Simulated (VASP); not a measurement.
# ZnO (P6_3mc) in VASP: a series of runs

The runs below take ZnO through single point, with PBE.

All numbers are computed with VASP 6.6.1; they aren't measurements. Logs are shortened: lines on timing, memory, paths and dates and some standing lists are left out, and cuts for length are marked.

### Step 1. The cell of the first run

The structure is hexagonal, space group P6_3mc (No. 186). Conventional cell: a = 3.256 Å, b = 3.256 Å, c = 5.168 Å, α = 90.00°, β = 90.00°, γ = 120.00°. Zn (site symmetry 3m) has 4 O at 1.97 to 1.98 Å within 2.6 Å. O (site symmetry 3m) has 4 Zn at 1.97 to 1.98 Å within 2.6 Å.

### Step 2. Single point, PBE

Input file INCAR:

```
SYSTEM = ZnO
ALGO = Normal
EDIFF = 1E-6
ENCUT = 600
GGA = PE
GGA_COMPAT = .False.
ISIF = 2
ISMEAR = 0
LASPH = .True.
LCHARG = .False.
LREAL = .False.
LWAVE = .False.
NBANDS = 26
NELM = 120
PREC = Accurate
SIGMA = 0.01
```

Input file KPOINTS:

```
k-points
0
Gamma
  8 8 5
  0 0 0
```

Input file POSCAR:

```
ZnO
1.0
    3.2564196139      0.0000000000      0.0000000000
   -1.6282098069      2.8201421110      0.0000000000
    0.0000000000      0.0000000000      5.1675365912
Zn O
2 2
Direct
    0.3333333333      0.6666666667     -0.0007983195
    0.6666666667      0.3333333333      0.4992016805
    0.3333333333      0.6666666667      0.3828983195
    0.6666666667      0.3333333333      0.8828983195
```

Potentials or basis: VASP PAW PBE potentials, release 64 (Zn, O).

Launch:

```console
> cat potpaw_PBE.64/Zn/POTCAR potpaw_PBE.64/O/POTCAR > POTCAR
> mpirun -np 1 vasp_std > vasp.out
```

OUTCAR:

```text
SYSTEM = ZnO
   EDIFF = 1E-6
   ENCUT = 600
   GGA = PE
   ISIF = 2
   ISMEAR = 0
   LASPH = .True.
   LREAL = .False.
   NELM = 120
   PREC = Accurate

 ion  position               nearest neighbor table
   1  0.333  0.667  0.999-   4 1.97   4 1.97   4 1.97   3 1.98
   2  0.667  0.333  0.499-   3 1.97   3 1.97   3 1.97   4 1.98
   3  0.333  0.667  0.383-   2 1.97   2 1.97   2 1.97   1 1.98
   4  0.667  0.333  0.883-   1 1.97   1 1.97   1 1.97   2 1.98

  LATTYP: Found a hexagonal cell.
 ALAT       =     3.2564196139
 C/A-ratio  =     1.5868767554

  Lattice vectors:

 A1 = (   3.2564196139,   0.0000000000,   0.0000000000)
 A2 = (  -1.6282098069,   2.8201421110,   0.0000000000)
 A3 = (   0.0000000000,   0.0000000000,   5.1675365912)

Analysis of symmetry for initial positions (statically):
=====================================================================
 Subroutine PRICEL returns:
 Original cell was already a primitive cell.

 Routine SETGRP: Setting up the symmetry group for a
 hexagonal supercell.

 Subroutine GETGRP returns: Found 12 space group operations
 (whereof  6 operations were pure point group operations)
 out of a pool of 24 trial point group operations.

The static configuration has the point symmetry C_3v.
 The point group associated with its full space group is C_6v.

Analysis of symmetry for dynamics (positions and initial velocities):
=====================================================================
 Subroutine PRICEL returns:
 Original cell was already a primitive cell.

 Routine SETGRP: Setting up the symmetry group for a
 hexagonal supercell.

 Subroutine GETGRP returns: Found 12 space group operations
 (whereof  6 operations were pure point group operations)
 out of a pool of 24 trial point group operations.

The dynamic configuration has the point symmetry C_3v.
 The point group associated with its full space group is C_6v.

 Subroutine INISYM returns: Found 12 space group operations
 (whereof  6 operations are pure point group operations),
 and found     1 'primitive' translations

----------------------------------------------------------------------------------------

                                     Primitive cell
[... 90 lines left out ...]
   LNONCOLLINEAR =      F non collinear calculations
   LSORBIT =      F    spin-orbit coupling
   LASPH  =      T    aspherical Exc in radial PAW
   ENCUT  =  600.0 eV  44.10 Ry    6.64 a.u.   6.50  6.50 10.32*2*pi/ulx,y,z
   NELM   =    120;   NELMIN=  2; NELMDL= -5     # of ELM steps
   EDIFF  = 0.1E-05   stopping-criterion for ELM
   LREAL  =      F    real-space projection
   EDIFFG = 0.1E-04   stopping-criterion for IOM
   NSW    =      0    number of steps for IOM
   IBRION =     -1    ionic relax: 0-MD 1-quasi-New 2-CG
   NFREE  =      0    steps in history (QN), initial steepest desc. (CG)
   ISIF   =      2    stress and relaxation
   ISYM   =      2    0-nonsym 1-usesym 2-fastsym
   POTIM  = 0.5000    time-step for ionic-motion
   TEBEG  =    0.0;   TEEND  =   0.0 temperature during run
   PSTRESS=    0.0 pullay stress
   NELECT =      36.0000    total number of electrons
   NUPDOWN=      -1.0000    fix difference up-down
   EMIN   =  10.00;   EMAX   =-10.00  energy-range for DOS
   EFERMI =   0.00;   METHOD = LEGACY
   ISMEAR =     0;   SIGMA  =   0.01  broadening in eV -4-tet -1-fermi 0-gaus
   EFERMI_NEDOS =   21; number of points for ismear=-14 and -15
   IALGO  =     38    algorithm
   IMIX   =      4    mixing-type and parameters
     AMIX     =   0.40;   BMIX     =  1.00
     AMIX_MAG =   1.60;   BMIX_MAG =  1.00
  volume/ion in A,a.u.               =      11.86        80.06
  Fermi-wavevector in a.u.,A,eV,Ry     =   1.493060  2.821475 30.330504  2.229229
  Thomas-Fermi vector in A             =   2.605509
   LORBIT       =      0    0 simple, 1 ext, 2 COOP (PROOUT), +10 PAW based schemes
   GGA     = PE    functional components
   LHFCALC =     F    Hartree Fock is set to
   AEXX    =    0.0000 exact exchange contribution
   IVDW    =     0    specifies the selected vdW correction
   LEPSILON=     F    determine dielectric tensor
   LRPA    =     F    only Hartree local field effects (RPA)
 non-spin polarized calculation
 Gauss-broadening in eV      SIGMA  =   0.01
  energy-cutoff  :      600.00
  volume of cell :       47.46
 maximum number of plane-waves:      1605
 NGX is ok and might be reduce to    28

 number of electron      36.0000001 magnetization

 Free energy of the ion-electron system (eV)
  ---------------------------------------------------
  ext. energy  EPLUGINS =         0.00000000
  ---------------------------------------------------
  free energy    TOTEN  =       -17.81906924 eV

  energy without entropy =      -17.81906924  energy(sigma->0) =      -17.81906924

 E-fermi :   1.2651     XC(G=0): -10.9264

 val. band max:        1.2238563863   @ k =   0.0000   0.0000   0.0000
 cond. band min:       2.0291011287   @ k =   0.0000   0.0000   0.0000
 fundamental gap:      0.8052447424
 Fermi energy:         1.2651308147

 k-point     1 :       0.0000    0.0000    0.0000
  band No.  band energies     occupation
      1     -16.8842      2.00000
      2     -16.1371      2.00000
      3      -4.4904      2.00000
      4      -4.4904      2.00000
      5      -4.3828      2.00000
      6      -4.3708      2.00000
[... 685 lines left out ...]
     25      14.7934      0.00000
     26      15.0090      0.00000

 [... further k-points ...]

------------------------ aborting loop because EDIFF is reached ----------------------------------------

  FORCE on cell =-STRESS in cart. coord.  units (eV):
  Direction    XX          YY          ZZ          XY          YZ          ZX
  --------------------------------------------------------------------------------------
  -------------------------------------------------------------------------------------
  Total        1.6923853      1.6923853      2.1612565      0.0000000      0.0000000     -0.0000000
  in kB       57.1366686     57.1366686     72.9662407      0.0000000      0.0000000     -0.0000000
  external PRESSURE =      62.4131926 kB  Pullay stress =       0.0000000 kB

 VOLUME and BASIS-vectors are now :
 -----------------------------------------------------------------------------
  energy-cutoff  :      600.00
  volume of cell :       47.46
      direct lattice vectors                 reciprocal lattice vectors
     3.256419614  0.000000000  0.000000000     0.307085732  0.177296030  0.000000000
    -1.628209807  2.820142111  0.000000000     0.000000000  0.354592060  0.000000000
     0.000000000  0.000000000  5.167536591     0.000000000  0.000000000  0.193515804

 POSITION                                       TOTAL-FORCE (eV/Angst)
 -----------------------------------------------------------------------------------
     -0.00000      1.88009      5.16341         0.000000     -0.000000     -0.001737
      1.62821      0.94005      2.57964         0.000000      0.000000     -0.001737
     -0.00000      1.88009      1.97864        -0.000000      0.000000      0.001737
      1.62821      0.94005      4.56241        -0.000000     -0.000000      0.001737
 -----------------------------------------------------------------------------------
    total drift:                               -0.000000     -0.000000     -0.000597

  FREE ENERGIE OF THE ION-ELECTRON SYSTEM (eV)
  ---------------------------------------------------
  free  energy   TOTEN  =       -17.8190692448 eV

  energy  without entropy=      -17.8190692448  energy(sigma->0) =      -17.81906924
```

It took 64 s on 1 thread of Intel Xeon 8481C, shared host; peak memory 0.19 GiB.

Results:

```
Free energy            : -17.8191 eV
Pressure               : 6.2 GPa
Band gap on the k mesh : 0.81 eV
```

Levels at points of the mesh, in eV from the valence-band top:
| k point | band 14 | band 15 | band 16 | band 17 | band 18 | band 19 | band 20 | band 21 | band 22 | band 23 |
| --- | --- | --- | --- | --- | --- | --- | --- | --- | --- | --- |
| (0.00, 0.00, 0.00) | -0.80 | -0.80 | -0.09 | 0.00 | 0.00 | 0.81 | 5.17 | 8.34 | 12.78 | 12.78 |
| (0.50, 0.00, 0.00) | -3.60 | -2.81 | -2.30 | -1.25 | -0.87 | 5.78 | 6.86 | 7.72 | 8.45 | 10.68 |

Caveat: the cell stands under pressure. PBE gaps usually lie below the measured ones, often by a third to a half.

### Step 3. Single point, PBE

This run uses another cell than the first one, of 11.93 Å³/atom.

Input file INCAR:

```
SYSTEM = ZnO
ALGO     = Normal         ! electronic algorithm
EDIFF    = 1E-6           ! SCF threshold, eV
ENCUT    = 1340           ! plane-wave cutoff, eV
GGA      = PE             ! functional
GGA_COMPAT= .FALSE.      
ISIF     = 2              ! what is computed and relaxed
ISMEAR   = 0              ! smearing method
LASPH    = .TRUE.         ! aspherical terms in the spheres
LCHARG   = .FALSE.        ! write CHGCAR
LREAL    = .FALSE.        ! projectors in reciprocal space
LWAVE    = .FALSE.        ! write WAVECAR
NBANDS   = 26             ! bands
NELM     = 120            ! most SCF steps
PREC     = Accurate       ! precision mode
SIGMA    = 0.01           ! smearing width, eV
```

Input file KPOINTS:

```
k-points
0
G
  8 8 5
  0 0 0
```

Input file POSCAR:

```
ZnO
1.0
    3.2423803862      0.0000000000      0.0000000000
   -1.6211901931      2.8079837832      0.0000000000
    0.0000000000      0.0000000000      5.2400634088
Zn O
2 2
Direct
    0.3333333333      0.6666666667      0.0016953715
    0.6666666667      0.3333333333      0.5016953715
    0.3333333333      0.6666666667      0.3804046285
    0.6666666667      0.3333333333      0.8804046285
```

Potentials or basis: VASP PAW PBE potentials, release 64 (Zn, O_h).

Launch:

```console
> cat potpaw_PBE.64/Zn/POTCAR potpaw_PBE.64/O_h/POTCAR > POTCAR
> mpirun -np 1 vasp_std > vasp.out
```

OUTCAR:

```text
SYSTEM = ZnO
   EDIFF = 1E-6
   ENCUT = 1340
   GGA = PE
   ISIF = 2
   ISMEAR = 0
   LASPH = .TRUE.
   LREAL = .FALSE.
   NELM = 120
   PREC = Accurate

 ion  position               nearest neighbor table
   1  0.333  0.667  0.002-   4 1.98   4 1.98   4 1.98   3 1.98
   2  0.667  0.333  0.502-   3 1.98   3 1.98   3 1.98   4 1.98
   3  0.333  0.667  0.380-   2 1.98   2 1.98   2 1.98   1 1.98
   4  0.667  0.333  0.880-   1 1.98   1 1.98   1 1.98   2 1.98

  LATTYP: Found a hexagonal cell.
 ALAT       =     3.2423803862
 C/A-ratio  =     1.6161161815

  Lattice vectors:

 A1 = (   3.2423803862,   0.0000000000,   0.0000000000)
 A2 = (  -1.6211901931,   2.8079837832,   0.0000000000)
 A3 = (   0.0000000000,   0.0000000000,   5.2400634088)

Analysis of symmetry for initial positions (statically):
=====================================================================
 Subroutine PRICEL returns:
 Original cell was already a primitive cell.

 Routine SETGRP: Setting up the symmetry group for a
 hexagonal supercell.
[... 170 lines left out ...]
  free energy    TOTEN  =       -17.84223563 eV

  energy without entropy =      -17.84223563  energy(sigma->0) =      -17.84223563

 E-fermi :   1.5541     XC(G=0): -10.9025

 val. band max:        1.5083299277   @ k =   0.0000   0.0000   0.0000
 cond. band min:       2.2851256770   @ k =   0.0000   0.0000   0.0000
 fundamental gap:      0.7767957493
 Fermi energy:         1.5540891120

 k-point     1 :       0.0000    0.0000    0.0000
  band No.  band energies     occupation
      1     -16.5673      2.00000
      2     -15.8532      2.00000
      3      -4.1794      2.00000
      4      -4.1794      2.00000
      5      -4.1409      2.00000
      6      -4.1287      2.00000
[... 685 lines left out ...]
     25      15.0608      0.00000
     26      15.3114      0.00000

 [... further k-points ...]

------------------------ aborting loop because EDIFF is reached ----------------------------------------

  FORCE on cell =-STRESS in cart. coord.  units (eV):
  Direction    XX          YY          ZZ          XY          YZ          ZX
  --------------------------------------------------------------------------------------
  -------------------------------------------------------------------------------------
  Total        1.6386029      1.6386029      1.5836485      0.0000000      0.0000000      0.0000000
  in kB       55.0286917     55.0286917     53.1831754      0.0000000      0.0000000      0.0000000
  external PRESSURE =      54.4135196 kB  Pullay stress =       0.0000000 kB

 VOLUME and BASIS-vectors are now :
 -----------------------------------------------------------------------------
  energy-cutoff  :     1340.00
  volume of cell :       47.71
      direct lattice vectors                 reciprocal lattice vectors
     3.242380386  0.000000000  0.000000000     0.308415387  0.178063706  0.000000000
    -1.621190193  2.807983783  0.000000000     0.000000000  0.356127413  0.000000000
     0.000000000  0.000000000  5.240063409     0.000000000  0.000000000  0.190837385

 POSITION                                       TOTAL-FORCE (eV/Angst)
 -----------------------------------------------------------------------------------
     -0.00000      1.87199      0.00888         0.000000     -0.000000      0.001080
      1.62119      0.93599      2.62892        -0.000000      0.000000      0.001080
     -0.00000      1.87199      1.99334         0.000000      0.000000     -0.001080
      1.62119      0.93599      4.61338        -0.000000     -0.000000     -0.001080
 -----------------------------------------------------------------------------------
    total drift:                               -0.000000      0.000000     -0.000053

  FREE ENERGIE OF THE ION-ELECTRON SYSTEM (eV)
  ---------------------------------------------------
  free  energy   TOTEN  =       -17.8422356291 eV

  energy  without entropy=      -17.8422356291  energy(sigma->0) =      -17.84223563
```

stdout:

```text
POSCAR found type information on POSCAR ZnO
 POSCAR found :  2 types and       4 ions
 scaLAPACK will be used
 LDA part: xc-table for (Slater+PW92), standard interpolation
 POSCAR, INCAR and KPOINTS ok, starting setup
 FFT: planning ... GRIDC
 FFT: planning ... GRID_SOFT
 FFT: planning ... GRID
 WAVECAR not read
 entering main loop
```

Run time: 77 s. Hardware: 1 thread of AMD EPYC 9R45 (Zen 5), shared host; peak memory 0.36 GiB.

What came out:

| Item | Value |
| --- | --- |
| Free energy | -17.8422 eV |
| Pressure | 5.4 GPa |
| Band gap on the k mesh | 0.78 eV |

Stress tensor (GPa, compression positive):
```
5.50 0.00 0.00
0.00 5.50 0.00
0.00 0.00 5.32
```

Caveat: the cell stands under pressure; semilocal functionals underestimate gaps, and a narrow one can read as zero. As with any semilocal functional, this PBE gap is likely too small.
